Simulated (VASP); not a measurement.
Input of a VASP 6.6.1 run:

The input INCAR:

```
SYSTEM = C
PREC = Accurate ; ENCUT = 520
EDIFF = 1E-6 ; ISMEAR = 0
SIGMA = 0.03 ; LREAL = .FALSE.
LASPH = .TRUE. ; NELM = 100
ALGO = Normal ; ISIF = 2
LWAVE = .FALSE. ; LCHARG = .FALSE.
GGA = CA ; NBANDS = 26
```

File KPOINTS:

```
Automatic mesh
0
G
  10 10 10
  0 0 0
```

The input POSCAR:

```
C
1.0
    0.0000000000     -4.2333014983      0.0000000000
   -2.4455693354     -2.1166507492     -3.3597492418
    2.4455693354     -2.1166507492     -3.3597492418
C
8
Direct
    0.8458210110      0.5108426712      0.4891573288
    0.8332934344      0.0000000000      0.0000000000
    0.3332934344      0.7500000000      0.2500000000
    0.3332934344      0.2500000000      0.7500000000
    0.1667065656      0.5000000000      0.5000000000
    0.1667065656      0.0000000000      0.0000000000
    0.6667065656      0.7500000000      0.2500000000
    0.6667065656      0.2500000000      0.7500000000
```

Potentials or basis: VASP PAW LDA potentials, release 64 (C).

Launch:

```console
$ cat potpaw_LDA.64/C/POTCAR > POTCAR
$ mpirun -np 1 vasp_std > vasp.out
```

Task: What does it give for the pressure?

Result: 1.5 GPa.

Task: Estimate the band gap on the k mesh.

Result: Zero (bands 16 and 17 overlap by 0.22 eV).

Task: What does it give for the largest force?

Result: 4.515 eV/Å.

Stress tensor (GPa, compression positive):
```
 0.58 -1.36  0.00
-1.36  4.01  0.00
 0.00  0.00 -0.11
```

Caveat: the cell differs from its parent crystal (atom 1 (C) moved -0.075 Å along Cartesian [1 1 0]); forces of over 1 eV/Å act on the atoms, so gaps and moduli don't describe the material at rest.

Time and hardware: the LDA single point behind this (8 atoms in its input) needed 2.5 min on one MPI rank of Intel Xeon 6975P-C (Granite Rapids). The host was shared, so the time is rough.
